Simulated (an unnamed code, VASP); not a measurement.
**Two plane-wave programs on Ge**

```xyz
2
Lattice="1.4881 -2.5947 0.0000 1.4881 2.5947 0.0000 0.0000 0.0000 4.7276" Properties=species:S:1:pos:R:3 pbc="T T T"
Ge    1.8063   -0.5461    0.9569
Ge    1.4881    0.8643    3.5457
```

Alike in both runs: task single point; functional PBEsol; dispersion D3(BJ); k mesh 18 × 18 × 10; occupations gaussian, width 0.15 eV; no spin polarisation.

```csv
,VASP,unnamed code
version,VASP 6.6.1,unnamed code
potentials or method,"VASP PAW PBE potentials, release 64 (Ge_d)","scalar-relativistic, plane waves, PAW"
plane-wave cutoff (eV),520,420
valence electrons in the cell,28,28
```

|  | VASP | unnamed code | unnamed code less VASP |
| --- | --- | --- | --- |
| gap on the k mesh at the Fermi level (eV) | none | none | - |
| pressure (GPa) | -0.3 | -0.4 | -0.04 |
| traceless stress, the component that is largest in VASP (GPa) | -2.22 | -2.22 | -0.004 |
| rms of the force components (eV/Å) | 0.463 | 0.460 | -0.0026 |

VASP's potentials were made for PBE, not for PBEsol. Atom by atom the forces differ by 0.003 eV/Å (rms over components). A gap of «none» marks a metal or a gap that the smearing closes.

Run times:

|  | VASP | unnamed code |
| --- | --- | --- |
| wall time | not given | 46 s |
| run on | 1 core | 1 thread |
| processor | Intel Xeon 8259CL | Arm Neoverse V1 |
| launch command | `mpirun -np 1 vasp_std > vasp.out` | `dft run input.yaml --threads 1 --pin off --max-ram 2560MiB --backend cpu --events-out ev --progress --plain --runs-dir out` |

Each time is that of a single run on a shared host, so it is rough. A run may also have computed things that aren't shown. The unnamed code was a development build.
